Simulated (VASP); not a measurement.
Input of a VASP 6.6.1 run:

File INCAR:

```
  ALGO = Normal
  EDIFF = 1E-7
  ENCUT = 520
  GGA = CA
  ISIF = 2
  ISMEAR = -1
  LASPH = T
  LCHARG = T
  LELF = T
  LREAL = F
  LVHAR = T
  LWAVE = F
  NBANDS = 30
  NELM = 100
  PREC = Accurate
  SIGMA = 0.05
```

KPOINTS

```
k-points
0
Gamma
  10 10 10
```

File POSCAR:

```
Mn3Si
1.0
    0.0000000000      2.7207209967      2.7207209967
    2.7207209967      0.0000000000      2.7207209967
    2.7207209967      2.7207209967      0.0000000000
Mn Si
3 1
Direct
    0.5000000000      0.5000000000      0.5000000000
    0.2500000000      0.2500000000      0.2500000000
    0.7500000000      0.7500000000      0.7500000000
    0.0000000000      0.0000000000      0.0000000000
```

Potentials or basis: VASP PAW LDA potentials, release 64 (Mn_pv, Si).

Command:

```console
$ cat potpaw_LDA.64/Mn_pv/POTCAR potpaw_LDA.64/Si/POTCAR > POTCAR
$ mpirun -np 1 vasp_std > vasp.out
```

(1) Estimate the pressure.

(2) What does it give for the band gap on the k mesh?

Results:

(1) 4.8 GPa.

(2) zero (an odd number of electrons rules out a gap without spin polarisation).

Caveat: the cell stands under pressure; the run has no spin polarisation.

The LDA single point behind this (4 atoms in its input) needed 53 s on one MPI rank of Intel Xeon Platinum 8488C (Sapphire Rapids). The host was shared with other jobs.
